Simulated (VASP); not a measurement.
# CsCl (Pm-3m) in VASP: a series of runs

The runs below take CsCl through single point, with PBEsol.

Program: VASP 6.6.1. These are calculated values, not measurements. Logs are shortened: lines on timing, memory, paths and dates and some standing lists are left out, and cuts for length are marked.

## Step 1: The cell of the first run

It takes space group Pm-3m (No. 221, cubic). The conventional cell has a = 4.267 Å, b = 4.267 Å, c = 4.267 Å, α = 90.00°, β = 90.00°, γ = 90.00°. Within 4.9 Å of Cs (site symmetry m-3m) lie 8 Cl at 3.70 Å and 6 Cs at 4.27 Å. Within 4.9 Å of Cl (site symmetry m-3m) lie 8 Cs at 3.70 Å and 6 Cl at 4.27 Å.

## Step 2: Single point, PBEsol (I replaced by Cl, lengths x 0.942, strained)

Contents of INCAR:

```
SYSTEM = CsCl
PREC = Accurate ; ENCUT = 500
EDIFF = 1E-6 ; ISMEAR = 0
SIGMA = 0.1 ; LREAL = .FALSE.
LASPH = .TRUE. ; NELM = 120
ALGO = Normal ; ISIF = 2
LWAVE = .FALSE. ; LCHARG = .FALSE.
GGA = PS ; NBANDS = 15
GGA_COMPAT = .FALSE.
```

Contents of KPOINTS:

```
regular mesh
0
G
  4 4 4
  0 0 0
```

Contents of POSCAR:

```
CsCl
1.0
    4.2671521425      0.0000000000      0.0000000000
    0.0000000000      4.2671521425      0.0000000000
    0.0000000000      0.0000000000      4.2671521425
Cs Cl
1 1
Direct
    0.0000000000      0.0000000000      0.0000000000
    0.5000000000      0.5000000000      0.5000000000
```

Potentials or basis: VASP PAW PBE potentials, release 64 (Cs_sv, Cl).

On the command line:

```sh
$ cat potpaw_PBE.64/Cs_sv/POTCAR potpaw_PBE.64/Cl/POTCAR > POTCAR
$ mpirun -np 1 vasp_std > vasp.out
```

OUTCAR:

```text
SYSTEM = CsCl
   PREC = Accurate
   ENCUT = 500
   EDIFF = 1E-6
   ISMEAR = 0
   LREAL = .FALSE.
   LASPH = .TRUE.
   NELM = 120
   ISIF = 2
   GGA = PS

 ion  position               nearest neighbor table
   1  0.000  0.000  0.000-
   2  0.500  0.500  0.500-

  LATTYP: Found a simple cubic cell.
 ALAT       =     4.2671521425

  Lattice vectors:

 A1 = (   4.2671521425,   0.0000000000,   0.0000000000)
 A2 = (   0.0000000000,   4.2671521425,   0.0000000000)
 A3 = (   0.0000000000,   0.0000000000,   4.2671521425)

Analysis of symmetry for initial positions (statically):
=====================================================================
 Subroutine PRICEL returns:
 Original cell was already a primitive cell.

 Routine SETGRP: Setting up the symmetry group for a
 simple cubic supercell.

 Subroutine GETGRP returns: Found 48 space group operations
 (whereof 48 operations were pure point group operations)
 out of a pool of 48 trial point group operations.

The static configuration has the point symmetry O_h .

Analysis of symmetry for dynamics (positions and initial velocities):
=====================================================================
 Subroutine PRICEL returns:
 Original cell was already a primitive cell.

 Routine SETGRP: Setting up the symmetry group for a
 simple cubic supercell.

 Subroutine GETGRP returns: Found 48 space group operations
 (whereof 48 operations were pure point group operations)
 out of a pool of 48 trial point group operations.

The dynamic configuration has the point symmetry O_h .

 Subroutine INISYM returns: Found 48 space group operations
 (whereof 48 operations are pure point group operations),
 and found     1 'primitive' translations

----------------------------------------------------------------------------------------

                                     Primitive cell

  volume of cell :      77.6988

  direct lattice vectors                    reciprocal lattice vectors
     4.267152142  0.000000000  0.000000000     0.234348335  0.000000000  0.000000000
     0.000000000  4.267152142  0.000000000     0.000000000  0.234348335  0.000000000
     0.000000000  0.000000000  4.267152142     0.000000000  0.000000000  0.234348335

  length of vectors
     4.267152142  4.267152142  4.267152142     0.234348335  0.234348335  0.234348335

  position of ions in fractional coordinates (direct lattice)
     0.000000000  0.000000000  0.000000000
     0.500000000  0.500000000  0.500000000

  ion indices of the primitive-cell ions
   primitive index   ion index
                 1           1
                 2           2

----------------------------------------------------------------------------------------

 KPOINTS: regular mesh

Automatic generation of k-mesh.
 Grid dimensions read from file:
 generate k-points for:    4    4    4

 Generating k-lattice:

  Cartesian coordinates                     Fractional coordinates (reciprocal lattice)
     0.058587084  0.000000000  0.000000000     0.250000000  0.000000000  0.000000000
     0.000000000  0.058587084  0.000000000     0.000000000  0.250000000  0.000000000
     0.000000000  0.000000000  0.058587084     0.000000000  0.000000000  0.250000000

  Length of vectors
     0.058587084  0.058587084  0.058587084

  Shift w.r.t. Gamma in fractional coordinates (k-lattice)
     0.000000000  0.000000000  0.000000000

 Subroutine IBZKPT returns following result:
 ===========================================

 Found     10 irreducible k-points:

 Following reciprocal coordinates:
            Coordinates               Weight
  0.000000  0.000000  0.000000      1.000000
  0.250000  0.000000  0.000000      6.000000
  0.500000  0.000000  0.000000      3.000000
  0.250000  0.250000  0.000000     12.000000
  0.500000  0.250000  0.000000     12.000000
  0.500000  0.500000  0.000000      3.000000
  0.250000  0.250000  0.250000      8.000000
  0.500000  0.250000  0.250000     12.000000
  0.500000  0.500000  0.250000      6.000000
  0.500000  0.500000  0.500000      1.000000
   k-points           NKPTS =     10   k-points in BZ     NKDIM =     10   number of bands    NBANDS=     15
   number of dos      NEDOS =    301   number of ions     NIONS =      2
   total plane-waves  NPLWV =  32768
   dimension x,y,z NGX =    32 NGY =   32 NGZ =   32
   dimension x,y,z NGXF=    64 NGYF=   64 NGZF=   64
   ions per type =               1   1
   NGX,Y,Z   is equivalent  to a cutoff of  12.47, 12.47, 12.47 a.u.
   NGXF,Y,Z  is equivalent  to a cutoff of  24.93, 24.93, 24.93 a.u.
 SYSTEM =  CsCl
   PREC   = accura    normal or accurate (medium, high low for compatibility)
   ISTART =      0    job   : 0-new  1-cont  2-samecut
   ICHARG =      2    charge: 1-file 2-atom 10-const
   ISPIN  =      1    spin polarized calculation?
   LNONCOLLINEAR =      F non collinear calculations
   LSORBIT =      F    spin-orbit coupling
   LASPH  =      T    aspherical Exc in radial PAW
   ENCUT  =  500.0 eV  36.75 Ry    6.06 a.u.   7.78  7.78  7.78*2*pi/ulx,y,z
   NELM   =    120;   NELMIN=  2; NELMDL= -5     # of ELM steps
   EDIFF  = 0.1E-05   stopping-criterion for ELM
   LREAL  =      F    real-space projection
   EDIFFG = 0.1E-04   stopping-criterion for IOM
   NSW    =      0    number of steps for IOM
   IBRION =     -1    ionic relax: 0-MD 1-quasi-New 2-CG
   NFREE  =      0    steps in history (QN), initial steepest desc. (CG)
   ISIF   =      2    stress and relaxation
   ISYM   =      2    0-nonsym 1-usesym 2-fastsym
   POTIM  = 0.5000    time-step for ionic-motion
   TEBEG  =    0.0;   TEEND  =   0.0 temperature during run
   PSTRESS=    0.0 pullay stress
   NELECT =      16.0000    total number of electrons
   NUPDOWN=      -1.0000    fix difference up-down
   EMIN   =  10.00;   EMAX   =-10.00  energy-range for DOS
   EFERMI =   0.00;   METHOD = LEGACY
   ISMEAR =     0;   SIGMA  =   0.10  broadening in eV -4-tet -1-fermi 0-gaus
   EFERMI_NEDOS =   21; number of points for ismear=-14 and -15
   IALGO  =     38    algorithm
   IMIX   =      4    mixing-type and parameters
     AMIX     =   0.40;   BMIX     =  1.00
     AMIX_MAG =   1.60;   BMIX_MAG =  1.00
  volume/ion in A,a.u.               =      38.85       262.17
  Fermi-wavevector in a.u.,A,eV,Ry     =   0.966741  1.826875 12.715838  0.934588
  Thomas-Fermi vector in A             =   2.096568
   LORBIT       =      0    0 simple, 1 ext, 2 COOP (PROOUT), +10 PAW based schemes
   GGA     = PS    functional components
   LHFCALC =     F    Hartree Fock is set to
   AEXX    =    0.0000 exact exchange contribution
   IVDW    =     0    specifies the selected vdW correction
   LEPSILON=     F    determine dielectric tensor
   LRPA    =     F    only Hartree local field effects (RPA)
 non-spin polarized calculation
 Gauss-broadening in eV      SIGMA  =   0.10
  energy-cutoff  :      500.00
  volume of cell :       77.70
 maximum number of plane-waves:      2000
 NGX is ok and might be reduce to    32
   NGX = 15   NGY = 15   NGZ = 15

 number of electron      15.9999999 magnetization

 Free energy of the ion-electron system (eV)
  ---------------------------------------------------
  ext. energy  EPLUGINS =         0.00000000
  ---------------------------------------------------
  free energy    TOTEN  =        -6.78067452 eV

  energy without entropy =       -6.78067452  energy(sigma->0) =       -6.78067452

 E-fermi :  -0.4524     XC(G=0):  -7.9954

 val. band max:       -0.9055306125   @ k =   0.0000   0.0000   0.0000
 cond. band min:       3.7263929955   @ k =   0.0000   0.0000   0.0000
 fundamental gap:      4.6319236080
 Fermi energy:        -0.4523724128

 k-point     1 :       0.0000    0.0000    0.0000
  band No.  band energies     occupation
      1     -20.4376      2.00000
      2     -12.9303      2.00000
      3      -6.9685      2.00000
      4      -6.9685      2.00000
      5      -6.9685      2.00000
      6      -0.9055      2.00000
      7      -0.9055      2.00000
      8      -0.9055      2.00000
      9       3.7264      0.00000
     10       4.4424      0.00000
     11       4.4424      0.00000
     12       8.7154      0.00000
     13       8.7154      0.00000
     14       8.7154      0.00000
     15      11.8384      0.00000

 k-point     2 :       0.2500    0.0000    0.0000
  band No.  band energies     occupation
      1     -20.4111      2.00000
      2     -12.9374      2.00000
      3      -7.2041      2.00000
      4      -6.9200      2.00000
      5      -6.9200      2.00000
      6      -1.4677      2.00000
      7      -0.9842      2.00000
      8      -0.9842      2.00000
      9       4.8063      0.00000
     10       4.8655      0.00000
     11       5.6167      0.00000
     12       8.3259      0.00000
     13       8.3259      0.00000
     14       9.0038      0.00000
     15       9.6266      0.00000

 k-point     3 :       0.5000    0.0000    0.0000
  band No.  band energies     occupation
      1     -20.3841      2.00000
      2     -12.9466      2.00000
      3      -7.4141      2.00000
      4      -6.8699      2.00000
      5      -6.8699      2.00000
      6      -1.9147      2.00000
      7      -1.0669      2.00000
      8      -1.0669      2.00000
      9       5.3553      0.00000
     10       6.0995      0.00000
     11       7.1482      0.00000
     12       8.1112      0.00000
     13       8.1112      0.00000
     14       8.1814      0.00000
     15       9.3920      0.00000
[... 91 lines left out ...]
 k-point     9 :       0.5000    0.5000    0.2500
  band No.  band energies     occupation
      1     -20.3146      2.00000
      2     -12.8239      2.00000
      3      -7.4785      2.00000
      4      -7.4785      2.00000
      5      -7.1124      2.00000
      6      -1.5592      2.00000
      7      -1.5592      2.00000
      8      -1.4011      2.00000
      9       5.9403      0.00000
     10       6.2895      0.00000
     11       6.8955      0.00000
     12       6.8955      0.00000
     13       9.4742      0.00000
     14       9.4742      0.00000
     15      10.7376      0.00000

 k-point    10 :       0.5000    0.5000    0.5000
  band No.  band energies     occupation
      1     -20.2920      2.00000
      2     -12.7940      2.00000
      3      -7.3931      2.00000
      4      -7.3931      2.00000
      5      -7.3931      2.00000
      6      -1.8000      2.00000
      7      -1.8000      2.00000
      8      -1.8000      2.00000
      9       7.0735      0.00000
     10       7.0735      0.00000
     11       7.0735      0.00000
     12       8.8851      0.00000
     13       8.8851      0.00000
     14       8.8851      0.00000
     15      10.8377      0.00000

------------------------ aborting loop because EDIFF is reached ----------------------------------------

  FORCE on cell =-STRESS in cart. coord.  units (eV):
  Direction    XX          YY          ZZ          XY          YZ          ZX
  --------------------------------------------------------------------------------------
  -------------------------------------------------------------------------------------
  Total       -0.8734765     -0.8734765     -0.8734765      0.0000000      0.0000000      0.0000000
  in kB      -18.0113974    -18.0113974    -18.0113974      0.0000000      0.0000000      0.0000000
  external PRESSURE =     -18.0113974 kB  Pullay stress =       0.0000000 kB

 VOLUME and BASIS-vectors are now :
 -----------------------------------------------------------------------------
  energy-cutoff  :      500.00
  volume of cell :       77.70
      direct lattice vectors                 reciprocal lattice vectors
     4.267152142  0.000000000  0.000000000     0.234348335  0.000000000  0.000000000
     0.000000000  4.267152142  0.000000000     0.000000000  0.234348335  0.000000000
     0.000000000  0.000000000  4.267152142     0.000000000  0.000000000  0.234348335

 POSITION                                       TOTAL-FORCE (eV/Angst)
 -----------------------------------------------------------------------------------
      0.00000      0.00000      0.00000         0.000000      0.000000      0.000000
      2.13358      2.13358      2.13358         0.000000      0.000000      0.000000
 -----------------------------------------------------------------------------------
    total drift:                                0.000000      0.000000     -0.000000

  FREE ENERGIE OF THE ION-ELECTRON SYSTEM (eV)
  ---------------------------------------------------
  free  energy   TOTEN  =        -6.7806745216 eV

  energy  without entropy=       -6.7806745216  energy(sigma->0) =       -6.78067452
```

It took 16 s on 1 thread of Intel Xeon 8259CL, shared host; peak memory 0.18 GiB.

What came out:

```yaml
Free_energy: -6.7807 eV
Pressure: -1.8 GPa
Band_gap_on_the_k_mesh: 4.63 eV
```

Levels at points of the mesh, in eV from the valence-band top:
```csv
k point,band 6,band 7,band 8,band 9,band 10,band 11
"(0.00, 0.00, 0.00)",0.00,0.00,0.00,4.63,5.35,5.35
"(0.50, 0.00, 0.00)",-1.01,-0.16,-0.16,6.26,7.00,8.05
"(0.50, 0.50, 0.00)",-0.41,-0.41,-0.01,5.71,5.79,7.76
"(0.50, 0.50, 0.50)",-0.89,-0.89,-0.89,7.98,7.98,7.98
```

Caveat: the cell differs from its parent crystal (I replaced by Cl, lengths x 0.942, strained); the PAW data sets were made with another functional, which shifts forces and pressure a little; spin-orbit coupling is left out, which moves the levels of the heavy elements.

## Step 3: Single point, PBEsol (I replaced by Cl, lengths x 0.942, strained)

Contents of INCAR:

```
SYSTEM = CsCl
  ALGO = Normal
  EDIFF = 1E-6
  ENCUT = 500
  GGA = PS
  GGA_COMPAT = .FALSE.
  ISIF = 2
  ISMEAR = 0
  LASPH = .TRUE.
  LCHARG = .FALSE.
  LREAL = .FALSE.
  LWAVE = .FALSE.
  NBANDS = 15
  NELM = 120
  PREC = Accurate
  SIGMA = 0.02
```

Contents of KPOINTS:

```
k-points
0
G
  6 6 6
  0 0 0
```

POSCAR is that of step 2.

Potentials or basis: VASP PAW PBE potentials, release 64 (Cs_sv, Cl).

On the command line:

```sh
$ cat potpaw_PBE.64/Cs_sv/POTCAR potpaw_PBE.64/Cl/POTCAR > POTCAR
$ mpirun -np 1 vasp_std > vasp.out
```

Wall time 26 s (1 thread of Intel Xeon 8259CL, shared host); peak memory 0.18 GiB.

Results (log left out):

| Property | Result |
| --- | --- |
| Free energy | -6.7811 eV |
| Pressure | -1.8 GPa |
| Band gap on the k mesh | 4.63 eV |

Levels at points of the mesh, in eV from the valence-band top:
```tsv
k point	band 5	band 6	band 7	band 8	band 9	band 10	band 11	band 12
(0.00, 0.00, 0.00)	-6.06	0.00	0.00	0.00	4.63	5.35	5.35	9.62
(0.50, 0.00, 0.00)	-5.96	-1.01	-0.16	-0.16	6.26	7.01	8.05	9.02
(0.50, 0.50, 0.00)	-5.90	-0.41	-0.41	-0.01	5.71	5.79	7.76	7.76
(0.50, 0.50, 0.50)	-6.49	-0.89	-0.89	-0.89	7.98	7.98	7.98	9.79
```

Caveat: the cell differs from its parent crystal (I replaced by Cl, lengths x 0.942, strained); the PAW data sets were made with another functional, which shifts forces and pressure a little; spin-orbit coupling is left out, which moves the levels of the heavy elements.
